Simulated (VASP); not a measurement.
Here is a VASP 6.6.1 calculation.

The input INCAR:

```
  ALGO = Normal
  EDIFF = 1E-6
  ENCUT = 500
  GGA = CA
  GGA_COMPAT = F
  ISIF = 2
  ISMEAR = -1
  LASPH = T
  LCHARG = T
  LELF = T
  LREAL = F
  LVHAR = T
  LWAVE = F
  NBANDS = 14
  NELM = 120
  PREC = Accurate
  SIGMA = 0.1
```

File KPOINTS:

```
k-points
0
Gamma
  14 14 14
```

File POSCAR:

```
Bi
1.0
    0.0000000000      2.4538671174      2.4538671174
    2.4538671174      0.0000000000      2.4538671174
    2.4538671174      2.4538671174      0.0000000000
Bi
1
Direct
    0.0000000000      0.0000000000      0.0000000000
```

Potentials or basis: VASP PAW LDA potentials, release 64 (Bi_d).

Command:

```console
$ cat potpaw_LDA.64/Bi_d/POTCAR > POTCAR
$ mpirun -np 1 vasp_std > vasp.out
```

**Question.** What does it give for the band gap on the k mesh?

**Answer.** Zero (an odd number of electrons rules out a gap without spin polarisation).

**Question.** Predict the pressure.

**Answer.** 0.1 GPa.

Caveat: spin-orbit coupling is left out, which moves the levels of the heavy elements.

Run time: the LDA single point behind this needed 28 s (wall time) on one MPI rank of Intel Xeon 8481C. The host was shared with other jobs, which can slow a run.
